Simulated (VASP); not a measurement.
A run of VASP 6.6.1 is set up as follows.

File INCAR:

```
  ALGO = Normal
  EDIFF = 1E-6
  EDIFFG = -0.001
  ENCUT = 600
  IBRION = 2
  ISIF = 3
  ISMEAR = 0
  LASPH = T
  LCHARG = F
  LREAL = F
  LWAVE = F
  NELM = 100
  NSW = 80
  PREC = Accurate
  SIGMA = 0.01
```

File KPOINTS:

```
k-points
0
Gamma
  6 6 9
```

The input POSCAR:

```
SnO2
1.0
    4.7380000000      0.0000000000      0.0000000000
    0.0000000000      4.7380000000      0.0000000000
    0.0000000000      0.0000000000      3.1865000000
Sn O
2 4
Direct
    0.0000000000      0.0000000000      0.0000000000
    0.5000000000      0.5000000000      0.5000000000
    0.3071000000      0.3071000000      0.0000000000
    0.1929000000      0.8071000000      0.5000000000
    0.6929000000      0.6929000000      0.0000000000
    0.8071000000      0.1929000000      0.5000000000
```

Potentials or basis: VASP PAW LDA potentials, release 64 (Sn_d, O).

Command:

```bash
$ cat potpaw_LDA.64/Sn_d/POTCAR potpaw_LDA.64/O/POTCAR > POTCAR
$ mpirun -np 1 vasp_std > vasp.out
```

Problem. Predict the band gap on the k mesh.

Solution. 1.15 eV.

Problem. Predict the relaxed cell.

Solution. a = 4.727 Å, b = 4.727 Å, c = 3.196 Å, α = 90.00°, β = 90.00°, γ = 90.00°.

Final structure:
```
Sn O
1.0
     4.72711    0.00000    0.00000
     0.00000    4.72711    0.00000
     0.00000    0.00000    3.19603
Sn O
2 4
Direct
  0.00000 0.00000 0.00000
  0.50000 0.50000 0.50000
  0.30605 0.30605 0.00000
  0.19396 0.80605 0.50000
  0.69396 0.69396 0.00000
  0.80605 0.19396 0.50000
```

Caveat: spin-orbit coupling is left out, which moves the levels of the heavy elements.

Time and hardware: the LDA cell relaxation behind this (6 atoms in its input) took 18 min of wall time on one MPI rank of virtual AMD Turin. The host was shared with other jobs, which can slow a run.
